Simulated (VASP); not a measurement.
Input of a VASP 6.6.1 run:

INCAR

```
GGA = RE
ISMEAR = 0
SIGMA = 0.03
LWAVE = F
LCHARG = F
ISIF = 0
PREC = Accurate
LASPH = T
LREAL = F
ALGO = Normal
EDIFF = 1E-8
NELM = 120
GGA_COMPAT = F
ENCUT = 720
EFERMI = MIDGAP
NELMDL = -8
NBANDS = 37
ADDGRID = F
```

File KPOINTS:

```
k-points
0
Gamma
  1 1 1
```

Contents of POSCAR:

```
SOF2
1.0
   12.0000000000      0.0000000000      0.0000000000
    0.0000000000     11.0000000000      0.0000000000
    0.0000000000      0.0000000000     12.0000000000
O S F
1 1 2
Direct
    0.5867833300      0.4916181800      0.4077958300
    0.4964750000      0.4468181800      0.4721375000
    0.4153833300      0.5586727300      0.4926458300
    0.5376916700      0.4451454500      0.6045375000
```

Potentials or basis: VASP PAW PBE potentials, release 64 (O, S, F).

Launch:

```sh
$ cat potpaw_PBE.64/O/POTCAR potpaw_PBE.64/S/POTCAR potpaw_PBE.64/F/POTCAR > POTCAR
$ mpirun -np 1 vasp_gam > vasp.out
```

(1) Estimate the largest force.

(2) Estimate the gap between the frontier levels.

## Answers

(1) 1.254 eV/Å.

(2) 5.74 eV.

Caveat: the cell differs from its parent crystal (last atom moved by 0.08 Å along z); the PAW data sets were made with another functional, which shifts forces and pressure a little.

Run time: the revPBE single point behind this (4 atoms in its input) took 2.4 min (wall time) on one MPI rank of AMD EPYC 9R45 (Zen 5). The host was shared with other jobs, which can slow a run.
